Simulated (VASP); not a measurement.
# Zn2SiN3: single point with PBE

Crystal: Zn2SiN3.

```
CELL_PARAMETERS angstrom
3.53861 0.00000 0.00000
-1.76931 3.06453 0.00000
0.00000 0.00000 8.52607
ATOMIC_POSITIONS crystal
Zn 0.00000 0.00000 0.78470
Zn 0.00000 0.00000 0.21530
Si 0.00000 0.00000 0.50000
N 0.33333 0.66667 0.50000
N 0.66667 0.33333 0.50000
N 0.00000 0.00000 0.00000
```

The cell was generated, and may not be a known phase.

```json
{
  "Program": "VASP 6.6.1",
  "Task": "single point",
  "Functional": "PBE",
  "Potentials or basis": "VASP PAW PBE potentials, release 64 (Zn, Si, N)",
  "Cutoff": "520 eV",
  "k mesh": "6 × 6 × 2",
  "Occupations": "gaussian, width 0.1 eV",
  "Spin": "collinear spin, ferromagnetic start",
  "Starting moments": "[0.0, 0.0, 0.0, 1.0, 1.0, 1.0] μB",
  "Dipole correction": "no",
  "Further INCAR settings": "ALGO = Normal; EDIFF = 1e-07; NBANDS = 34"
}
```

* Pressure: 0.3 GPa
* Largest force: 0.091 eV/Å
* Net moment: 1.43 μB per cell
* Site moments: Zn +0.05; Si -0.01; N +0.07, +0.79 (each value once) μB
* Valence electrons inside the program's atomic spheres: Zn 10.79; Si 1.47; N 3.52, 3.53 (each value once)

Forces on the atoms (eV/Å):
```
Zn   0.000  0.000 -0.091
Zn   0.000  0.000  0.091
Si   0.000  0.000  0.000
N    0.000  0.000  0.000
N    0.000  0.000  0.000
N    0.000  0.000  0.000
```

Stress tensor (GPa, compression positive):
```
0.00 0.00 0.00
0.00 0.00 0.00
0.00 0.00 0.96
```

Levels at points of the mesh, in eV from the Fermi level:
Spin up:
| k point | band 20 | band 21 | band 22 | band 23 | band 24 | band 25 |
| --- | --- | --- | --- | --- | --- | --- |
| (0.00, 0.00, 0.00) | -3.07 | -1.07 | -1.07 | 0.49 | 0.89 | 1.02 |
| (0.50, 0.00, 0.00) | -1.38 | -0.30 | 0.22 | 0.55 | 1.23 | 2.41 |
| (0.00, 0.00, 0.50) | -2.47 | -1.09 | -1.09 | -0.63 | 0.49 | 2.45 |
| (0.50, 0.00, 0.50) | -1.40 | -0.02 | 0.39 | 0.52 | 1.23 | 1.52 |
Spin down:
```tsv
k point	band 16	band 17	band 18	band 19	band 20	band 21	band 22	band 23	band 24	band 25
(0.00, 0.00, 0.00)	-5.54	-4.12	-3.68	-2.98	-2.98	0.68	0.87	0.87	1.14	1.17
(0.50, 0.00, 0.00)	-3.67	-3.47	-2.54	-1.63	-0.16	0.40	0.44	0.69	1.36	2.41
(0.00, 0.00, 0.50)	-5.54	-5.08	-2.97	-2.97	-2.23	-0.43	0.68	0.85	0.85	2.63
(0.50, 0.00, 0.50)	-3.61	-3.34	-3.24	-1.27	0.14	0.42	0.59	0.65	1.36	1.51
```

Run time: 4.9 min on 1 thread of Intel Xeon 8259CL, with other jobs on the host, peak memory 0.24 GiB.

Caveat: the k points lie up to 0.37 Å⁻¹ apart.
